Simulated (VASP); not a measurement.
# Zn (P1) in VASP: single point with PBEsol

Aim: the single point of Zn with PBEsol.

All numbers are computed with VASP 6.6.1; they aren't measurements. Logs are shortened: lines on timing, memory, paths and dates and some standing lists are left out, and cuts for length are marked.

### Step 1. The cell of the first run

The typed cell holds 4 atoms: a = 5.340 Å, b = 2.670 Å, c = 4.966 Å, α = 90.00°, β = 90.00°, γ = 120.00°.

### Step 2. Single point, PBEsol

INCAR

```
SYSTEM = Zn
  ALGO = Normal
  EDIFF = 1E-6
  ENCUT = 400
  GGA = PS
  GGA_COMPAT = .False.
  ISIF = 2
  ISMEAR = -1
  LASPH = .True.
  LCHARG = .False.
  LREAL = .False.
  LWAVE = .False.
  NBANDS = 32
  NELM = 120
  PREC = Accurate
  SIGMA = 0.08
```

KPOINTS

```
k-points
0
Gamma
  4 8 4
  0 0 0
```

POSCAR

```
Zn
1.0
    5.3400000000      0.0000000000      0.0000000000
   -1.3350000000      2.3122878281      0.0000000000
    0.0000000000      0.0000000000      4.9660000000
Zn
4
Direct
    0.1629259591      0.6676184432      0.2445211438
    0.6435286783      0.6374630278      0.2416614982
    0.3344069890      0.2995163455      0.7590211438
    0.8410065789      0.3658675143      0.7530553766
```

Potentials or basis: VASP PAW PBE potentials, release 64 (Zn).

The run is started by

```console
> cat potpaw_PBE.64/Zn/POTCAR > POTCAR
> mpirun -np 1 vasp_std > vasp.out
```

OUTCAR:

```text
SYSTEM = Zn
   EDIFF = 1E-6
   ENCUT = 400
   GGA = PS
   ISIF = 2
   ISMEAR = -1
   LASPH = .True.
   LREAL = .False.
   NELM = 120
   PREC = Accurate

 ion  position               nearest neighbor table
   1  0.163  0.668  0.245-   2 2.58   2 2.61   2 2.73   2 2.76   3 2.82   4 2.86   3 2.92   4 2.93
                             3 2.94   3 3.04
   2  0.644  0.637  0.242-   1 2.58   1 2.61   1 2.73   1 2.76   3 2.79   4 2.88   3 2.94   4 2.95
                             4 2.98
   3  0.334  0.300  0.759-   4 2.57   4 2.62   4 2.73   4 2.78   2 2.79   1 2.82   1 2.92   2 2.94
                             1 2.94   1 3.04
   4  0.841  0.366  0.753-   3 2.57   3 2.62   3 2.73   3 2.78   1 2.86   2 2.88   1 2.93   2 2.95
                             2 2.98

  Warning from LATTYP: Monoclinic adjustment (A1->A3, A2->A1, A3->A2)!
  LATTYP: Found a simple orthorhombic cell.
 ALAT       =     2.6700000000
 B/A-ratio  =     1.7320508076
 C/A-ratio  =     1.8599250936

  Lattice vectors:

 A1 = (   1.3350000000,  -2.3122878281,   0.0000000000)
 A2 = (   4.0050000000,   2.3122878281,   0.0000000000)
 A3 = (   0.0000000000,   0.0000000000,   4.9660000000)

Analysis of symmetry for initial positions (statically):
=====================================================================
 Subroutine PRICEL returns:
 Original cell was already a primitive cell.

 Routine SETGRP: Setting up the symmetry group for a
 simple orthorhombic supercell.

 Subroutine GETGRP returns: Found  1 space group operations
 (whereof  1 operations were pure point group operations)
 out of a pool of  8 trial point group operations.

The static configuration has the point symmetry C_1 .

Analysis of symmetry for dynamics (positions and initial velocities):
=====================================================================
 Subroutine PRICEL returns:
 Original cell was already a primitive cell.

 Routine SETGRP: Setting up the symmetry group for a
 simple orthorhombic supercell.

 Subroutine GETGRP returns: Found  1 space group operations
 (whereof  1 operations were pure point group operations)
 out of a pool of  8 trial point group operations.

The dynamic configuration has the point symmetry C_1 .

 Subroutine INISYM returns: Found  1 space group operations
 (whereof  1 operations are pure point group operations),
 and found     1 'primitive' translations

----------------------------------------------------------------------------------------

                                     Primitive cell

  volume of cell :      61.3183

  direct lattice vectors                    reciprocal lattice vectors
     5.340000000  0.000000000  0.000000000     0.187265918  0.108118028  0.000000000
    -1.335000000  2.312287828  0.000000000     0.000000000  0.432472112  0.000000000
     0.000000000  0.000000000  4.966000000     0.000000000  0.000000000  0.201369311

  length of vectors
     5.340000000  2.670000000  4.966000000     0.216236056  0.432472112  0.201369311

  position of ions in fractional coordinates (direct lattice)
     0.162925959  0.667618443  0.244521144
     0.643528678  0.637463028  0.241661498
     0.334406989  0.299516346  0.759021144
     0.841006579  0.365867514  0.753055377

  ion indices of the primitive-cell ions
   primitive index   ion index
                 1           1
                 2           2
                 3           3
                 4           4

----------------------------------------------------------------------------------------

 KPOINTS: k-points

Automatic generation of k-mesh.
 Grid dimensions read from file:
 generate k-points for:    4    8    4

 Generating k-lattice:

  Cartesian coordinates                     Fractional coordinates (reciprocal lattice)
     0.046816479  0.027029507  0.000000000     0.250000000  0.000000000  0.000000000
     0.000000000  0.054059014  0.000000000     0.000000000  0.125000000  0.000000000
     0.000000000  0.000000000  0.050342328     0.000000000  0.000000000  0.250000000

  Length of vectors
     0.054059014  0.054059014  0.050342328

  Shift w.r.t. Gamma in fractional coordinates (k-lattice)
     0.000000000  0.000000000  0.000000000

 Subroutine IBZKPT returns following result:
 ===========================================

 Found     68 irreducible k-points:

 Following reciprocal coordinates:
            Coordinates               Weight
  0.000000  0.000000  0.000000      1.000000
  0.250000  0.000000  0.000000      2.000000
  0.500000  0.000000  0.000000      1.000000
  0.000000  0.125000  0.000000      2.000000
 -0.250000  0.125000  0.000000      2.000000
  0.250000  0.125000  0.000000      2.000000
[... 16 lines left out ...]
  0.000000  0.125000  0.250000      2.000000
 -0.250000  0.125000 -0.250000      2.000000
 [... further k-points ...]
   k-points           NKPTS =     68   k-points in BZ     NKDIM =     68   number of bands    NBANDS=     32
   number of dos      NEDOS =    301   number of ions     NIONS =      4
   total plane-waves  NPLWV =  20736
   dimension x,y,z NGX =    36 NGY =   18 NGZ =   32
   dimension x,y,z NGXF=    72 NGYF=   36 NGZF=   64
   ions per type =               4
   NGX,Y,Z   is equivalent  to a cutoff of  11.21, 11.21, 10.71 a.u.
   NGXF,Y,Z  is equivalent  to a cutoff of  22.42, 22.42, 21.43 a.u.
 SYSTEM =  Zn
   PREC   = accura    normal or accurate (medium, high low for compatibility)
   ISTART =      0    job   : 0-new  1-cont  2-samecut
   ICHARG =      2    charge: 1-file 2-atom 10-const
   ISPIN  =      1    spin polarized calculation?
   LNONCOLLINEAR =      F non collinear calculations
   LSORBIT =      F    spin-orbit coupling
   LASPH  =      T    aspherical Exc in radial PAW
   ENCUT  =  400.0 eV  29.40 Ry    5.42 a.u.   8.71  4.35  8.10*2*pi/ulx,y,z
   NELM   =    120;   NELMIN=  2; NELMDL= -5     # of ELM steps
   EDIFF  = 0.1E-05   stopping-criterion for ELM
   LREAL  =      F    real-space projection
   EDIFFG = 0.1E-04   stopping-criterion for IOM
   NSW    =      0    number of steps for IOM
   IBRION =     -1    ionic relax: 0-MD 1-quasi-New 2-CG
   NFREE  =      0    steps in history (QN), initial steepest desc. (CG)
   ISIF   =      2    stress and relaxation
   ISYM   =      2    0-nonsym 1-usesym 2-fastsym
   POTIM  = 0.5000    time-step for ionic-motion
   TEBEG  =    0.0;   TEEND  =   0.0 temperature during run
   PSTRESS=    0.0 pullay stress
   NELECT =      48.0000    total number of electrons
   NUPDOWN=      -1.0000    fix difference up-down
   EMIN   =  10.00;   EMAX   =-10.00  energy-range for DOS
   EFERMI =   0.00;   METHOD = LEGACY
   ISMEAR =    -1;   SIGMA  =   0.08  broadening in eV -4-tet -1-fermi 0-gaus
   EFERMI_NEDOS =   21; number of points for ismear=-14 and -15
   IALGO  =     38    algorithm
   IMIX   =      4    mixing-type and parameters
     AMIX     =   0.40;   BMIX     =  1.00
     AMIX_MAG =   1.60;   BMIX_MAG =  1.00
  volume/ion in A,a.u.               =      15.33       103.45
  Fermi-wavevector in a.u.,A,eV,Ry     =   1.508778  2.851177 30.972445  2.276410
  Thomas-Fermi vector in A             =   2.619187
   LORBIT       =      0    0 simple, 1 ext, 2 COOP (PROOUT), +10 PAW based schemes
   GGA     = PS    functional components
   LHFCALC =     F    Hartree Fock is set to
   AEXX    =    0.0000 exact exchange contribution
   IVDW    =     0    specifies the selected vdW correction
   LEPSILON=     F    determine dielectric tensor
   LRPA    =     F    only Hartree local field effects (RPA)
 non-spin polarized calculation
  energy-cutoff  :      400.00
  volume of cell :       61.32
 maximum number of plane-waves:      1134
 NGX is ok and might be reduce to    36

 number of electron      47.9999950 magnetization

 Free energy of the ion-electron system (eV)
  ---------------------------------------------------
  ext. energy  EPLUGINS =         0.00000000
  ---------------------------------------------------
  free energy    TOTEN  =        -6.16631860 eV

  energy without entropy =       -6.14335810  energy(sigma->0) =       -6.15483835

 E-fermi :   2.7688     XC(G=0): -11.6537

 val. band max:        2.7490727999   @ k =   0.2500   0.5000   0.0000
 cond. band min:       2.8200262552   @ k =  -0.2500   0.2500   0.5000
 fundamental gap:      0.0709534553
 Fermi energy:         2.7687886966

 k-point     1 :       0.0000    0.0000    0.0000
  band No.  band energies     occupation
      1      -7.4838      2.00000
      2      -5.6816      2.00000
      3      -5.4728      2.00000
      4      -5.3656      2.00000
      5      -5.2217      2.00000
      6      -4.9941      2.00000
[... 24 lines left out ...]
     31      16.3726      0.00000
     32      16.9528      0.00000

 k-point     2 :       0.2500    0.0000    0.0000
  band No.  band energies     occupation
      1      -7.0292      2.00000
      2      -5.4989      2.00000
      3      -5.4258      2.00000
      4      -5.3346      2.00000
      5      -5.1338      2.00000
      6      -4.9595      2.00000
[... 24 lines left out ...]
     31      15.2337      0.00000
     32      16.8339      0.00000

 k-point     3 :       0.5000    0.0000    0.0000
  band No.  band energies     occupation
      1      -5.9509      2.00000
      2      -5.7562      2.00000
      3      -5.2992      2.00000
      4      -5.2489      2.00000
      5      -4.9220      2.00000
      6      -4.8949      2.00000
[... 24 lines left out ...]
     31      15.2889      0.00000
     32      15.5097      0.00000

 k-point     4 :       0.0000    0.1250    0.0000
  band No.  band energies     occupation
      1      -7.0293      2.00000
      2      -5.4997      2.00000
      3      -5.3359      2.00000
      4      -5.2220      2.00000
      5      -5.1704      2.00000
      6      -4.9511      2.00000
[... 654 lines left out ...]
     31      13.7961      0.00000
     32      13.9517      0.00000

 k-point    23 :       0.0000    0.1250    0.2500
  band No.  band energies     occupation
      1      -6.6761      2.00000
      2      -5.5168      2.00000
      3      -5.3445      2.00000
      4      -5.2989      2.00000
      5      -5.0855      2.00000
      6      -5.0069      2.00000
[... 24 lines left out ...]
     31      12.7025      0.00000
     32      13.4998      0.00000

 k-point    24 :      -0.2500    0.1250   -0.2500
  band No.  band energies     occupation
      1      -6.6768      2.00000
      2      -5.5198      2.00000
      3      -5.3448      2.00000
      4      -5.2996      2.00000
      5      -5.0831      2.00000
      6      -5.0101      2.00000
[... 24 lines left out ...]
     31      12.6982      0.00000
     32      13.5019      0.00000

 [... further k-points ...]

------------------------ aborting loop because EDIFF is reached ----------------------------------------

  FORCE on cell =-STRESS in cart. coord.  units (eV):
  Direction    XX          YY          ZZ          XY          YZ          ZX
  --------------------------------------------------------------------------------------
  -------------------------------------------------------------------------------------
  Total       -1.6436290     -1.5788055     -2.8973922      0.0955013      0.0097132      0.0407401
  in kB      -42.9461784    -41.2524127    -75.7055998      2.4953424      0.2537943      1.0644928
  external PRESSURE =     -53.3013970 kB  Pullay stress =       0.0000000 kB

 VOLUME and BASIS-vectors are now :
 -----------------------------------------------------------------------------
  energy-cutoff  :      400.00
  volume of cell :       61.32
      direct lattice vectors                 reciprocal lattice vectors
     5.340000000  0.000000000  0.000000000     0.187265918  0.108118028  0.000000000
    -1.335000000  2.312287828  0.000000000     0.000000000  0.432472112  0.000000000
     0.000000000  0.000000000  4.966000000     0.000000000  0.000000000  0.201369311

 POSITION                                       TOTAL-FORCE (eV/Angst)
 -----------------------------------------------------------------------------------
     -0.02125      1.54373      1.21429        -0.295050     -0.221013      0.114144
      2.58543      1.47400      1.20009         0.371887      0.252775      0.121080
      1.38588      0.69257      3.76930        -0.036275      0.217933     -0.144911
      4.00254      0.84599      3.73967        -0.040562     -0.249694     -0.090314
 -----------------------------------------------------------------------------------
    total drift:                                0.002280     -0.002174      0.001521

  FREE ENERGIE OF THE ION-ELECTRON SYSTEM (eV)
  ---------------------------------------------------
  free  energy   TOTEN  =        -6.1663186046 eV

  energy  without entropy=       -6.1433580989  energy(sigma->0) =       -6.15483835
```

It took 39 s on 1 thread of Intel Xeon Platinum 8375C at 2.90GHz (Ice Lake), shared host; peak memory 0.19 GiB.

Results:

| Property | Result |
| --- | --- |
| Free energy | -6.1663 eV |
| Pressure | -5.3 GPa |
| Largest force | 0.466 eV/Å |
| Band gap on the k mesh | zero (bands 24 and 25 overlap by 3.53 eV) |

Forces in eV/Å, atoms in the order of the input:
```
Zn  -0.295 -0.221  0.114
Zn   0.372  0.253  0.121
Zn  -0.036  0.218 -0.145
Zn  -0.041 -0.250 -0.090
```

Caveat: the cell stands under tension; the PAW data sets were made with another functional, which shifts forces and pressure a little.

The gap in the log of VASP goes by the Fermi energy; the results here count the filled bands.